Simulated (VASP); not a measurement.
# Mn (Im-3m) in VASP: a series of runs, part 2 of 2

VASP 6.6.1. Earlier steps stand in the parts before.

### 4 Single point, PBE

This run uses another cell than the first one, of 10.36 Å³/atom.

The input, INCAR:

```
  ALGO = Normal
  EDIFF = 1E-7
  ENCUT = 520
  GGA = PE
  ISIF = 2
  ISMEAR = -1
  LASPH = T
  LCHARG = F
  LREAL = F
  LWAVE = F
  NBANDS = 12
  NELM = 60
  PREC = Accurate
  SIGMA = 0.06122561905347299
```

The input, KPOINTS:

```
k-points
0
Gamma
  55 55 55
```

The input, POSCAR:

```
Mn
1.0
   -1.3730911922      1.3730911922      1.3730911922
    1.3730911922     -1.3730911922      1.3730911922
    1.3730911922      1.3730911922     -1.3730911922
Mn
1
Direct
    0.0000000000      0.0000000000      0.0000000000
```

Started as:

```sh
$ cat potpaw_PBE.64/Mn_pv/POTCAR > POTCAR
$ mpirun -np 1 vasp_std > vasp.out
```

Run time: 5.6 min. Hardware: 1 thread of Intel Xeon 8259CL, shared host; peak memory 0.61 GiB.

The run converged. Its results:

```
Free energy            : -8.8352 eV
Pressure               : 12.2 GPa
Band gap on the k mesh : zero (an odd number of electrons rules out a gap without spin polarisation)
```

Levels at points of the mesh, in eV from the Fermi level:
```tsv
k point	band 4	band 5	band 6	band 7	band 8	band 9
(0.00, 0.00, 0.00)	-8.84	-1.69	-1.69	-1.69	0.35	0.35
```

Caveat: the cell stands under pressure; the run has no spin polarisation.

### 5 Single point, PBE

The input, INCAR:

```
PREC     = Accurate       # precision mode
ENCUT    = 520            # plane-wave cutoff, eV
EDIFF    = 1E-7           # SCF threshold, eV
ISMEAR   = -1             # smearing method
SIGMA    = 0.06122561905347299 # smearing width, eV
LREAL    = False          # projectors in reciprocal space
LASPH    = True           # aspherical terms in the spheres
NELM     = 60             # most SCF steps
ALGO     = Normal         # electronic algorithm
ISIF     = 2              # what is computed and relaxed
LWAVE    = False          # write WAVECAR
LCHARG   = False          # write CHGCAR
GGA      = PE             # functional
NBANDS   = 12             # bands
```

The input, KPOINTS:

```
Automatic mesh
0
Gamma
  55 55 55
```

The input, POSCAR:

```
Mn
1.0
   -1.4192021445      1.4192021445      1.4192021445
    1.4192021445     -1.4192021445      1.4192021445
    1.4192021445      1.4192021445     -1.4192021445
Mn
1
Direct
    0.0000000000      0.0000000000      0.0000000000
```

Potentials or basis: VASP PAW PBE potentials, release 64 (Mn_pv).

Started as:

```sh
$ cat potpaw_PBE.64/Mn_pv/POTCAR > POTCAR
$ mpirun -np 1 vasp_std > vasp.out
```

OUTCAR:

```text
PREC = Accurate
   ENCUT = 520
   EDIFF = 1E-7
   ISMEAR = -1
   LREAL = False
   LASPH = True
   NELM = 60
   ISIF = 2
   GGA = PE

 ion  position               nearest neighbor table
   1  0.000  0.000  0.000-

  LATTYP: Found a body centered cubic cell.
 ALAT       =     2.8384042890

  Lattice vectors:

 A1 = (  -1.4192021445,   1.4192021445,   1.4192021445)
 A2 = (   1.4192021445,  -1.4192021445,   1.4192021445)
[... 536 lines left out ...]
     10      19.8444      0.00000
     11      27.8047      0.00000
     12      31.1363      0.00000

 [... further k-points ...]

------------------------ aborting loop because EDIFF is reached ----------------------------------------

  FORCE on cell =-STRESS in cart. coord.  units (eV):
  Direction    XX          YY          ZZ          XY          YZ          ZX
  --------------------------------------------------------------------------------------
  -------------------------------------------------------------------------------------
  Total       -1.0252033     -1.0252033     -1.0252033     -0.0000000      0.0000000      0.0000000
  in kB     -143.6573354   -143.6573354   -143.6573354     -0.0000000      0.0000000      0.0000000
  external PRESSURE =    -143.6573354 kB  Pullay stress =       0.0000000 kB

 VOLUME and BASIS-vectors are now :
 -----------------------------------------------------------------------------
  energy-cutoff  :      520.00
  volume of cell :       11.43
      direct lattice vectors                 reciprocal lattice vectors
    -1.419202145  1.419202145  1.419202145     0.000000000  0.352310629  0.352310629
     1.419202145 -1.419202145  1.419202145     0.352310629  0.000000000  0.352310629
     1.419202145  1.419202145 -1.419202145     0.352310629  0.352310629  0.000000000

 POSITION                                       TOTAL-FORCE (eV/Angst)
 -----------------------------------------------------------------------------------
      0.00000      0.00000      0.00000        -0.000000      0.000000     -0.000000
 -----------------------------------------------------------------------------------
    total drift:                                0.000000      0.000000      0.000000

  FREE ENERGIE OF THE ION-ELECTRON SYSTEM (eV)
  ---------------------------------------------------
  free  energy   TOTEN  =        -8.8201652945 eV

  energy  without entropy=       -8.7902001260  energy(sigma->0) =       -8.80518271
```

Wall time 5.4 min (1 thread of Intel Xeon Platinum 8259CL at 2.50GHz (Skylake/Cascade Lake), shared host); peak memory 0.61 GiB.

What came out:

* Free energy: -8.8202 eV
* Pressure: -14.4 GPa
* Band gap on the k mesh: zero (an odd number of electrons rules out a gap without spin polarisation)

Caveat: the cell stands under tension; the run has no spin polarisation.

### 6 The runs side by side

```tsv
cell	k mesh	gap on the mesh (eV)	pressure (GPa)
a = 2.458 Å, angles 109.5°, 1 atom	28 × 28 × 28	none	-14.4
a = 2.362 Å, angles 109.5°, 1 atom	55 × 55 × 55	none	19.5
a = 2.378 Å, angles 109.5°, 1 atom	55 × 55 × 55	none	12.2
a = 2.458 Å, angles 109.5°, 1 atom	55 × 55 × 55	none	-14.4
```

Alike in all rows: task single point; level PBE; potentials or basis VASP PAW PBE potentials, release 64 (Mn_pv); no spin polarisation; cutoff (eV) 520; smearing fermi-dirac 0.0612256 eV.

Caveats: the run has no spin polarisation; the cell stands under tension (at least some runs); the cell stands under pressure (at least some runs).

Absolute energies hang on the potentials; compare differences alone.
